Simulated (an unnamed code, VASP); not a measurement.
**Ca2Mg3C2 in VASP and in the unnamed code**

```xyz
7
Lattice="6.4985 -1.8228 0.0057 6.4985 1.8228 0.0057 -6.0377 0.0000 6.7774" Properties=species:S:1:pos:R:3 pbc="T T T"
Ca    5.1007    0.0000    2.6567
Ca    1.8586    0.0000    4.1320
Mg    0.0000    0.0000    0.0000
Mg   -1.8392    0.0000    5.8855
Mg    8.7984    0.0000    0.9032
C    -2.7403    0.0000    3.9739
C     9.6995    0.0000    2.8148
```

Change from the starting cell: the structure that the rattled cell fell into.

Alike in both runs: functional PBE; k mesh 10 × 10 × 6; occupations gaussian, width 0.1 eV; no spin polarisation.

The unnamed code relaxed the structure, and its values are those at the end. VASP's run is a single point on that final structure, the one shown.

|  | VASP | unnamed code |
| --- | --- | --- |
| version | VASP 6.6.1 | unnamed code |
| potentials or method | VASP PAW PBE potentials, release 64 (Ca_sv, Mg, C) | scalar-relativistic, plane waves, PAW |
| plane-wave cutoff (eV) | 520 | 420 |
| valence electrons in the cell | 34 | 58 |

```csv
,VASP,unnamed code,unnamed code less VASP
gap on the k mesh at the Fermi level (eV),none,none,-
pressure (GPa),0.0,0.0,-0.06
rms of the force components (eV/Å),0.032,0.003,-0.0287
```

A gap of «none» marks a metal or a gap that the smearing closes. The functional is the same, so the differences come from potentials, cutoffs and numerics. VASP's potentials hold 34 valence electrons a cell and the unnamed code's 58, so a difference there can come from the potentials and not from the codes.

How long it took:

- unnamed code: 212 s of wall time on 1 thread of an Arm Neoverse V2, started by `dft run input.yaml --threads 1 --pin off --max-ram 2560MiB --backend cpu --events-out ev --progress --plain --runs-dir out`.

Each run was timed once on a shared host, so it is rough. The unnamed code's time covers its whole relaxation, of 5 steps. The unnamed code was a development build.
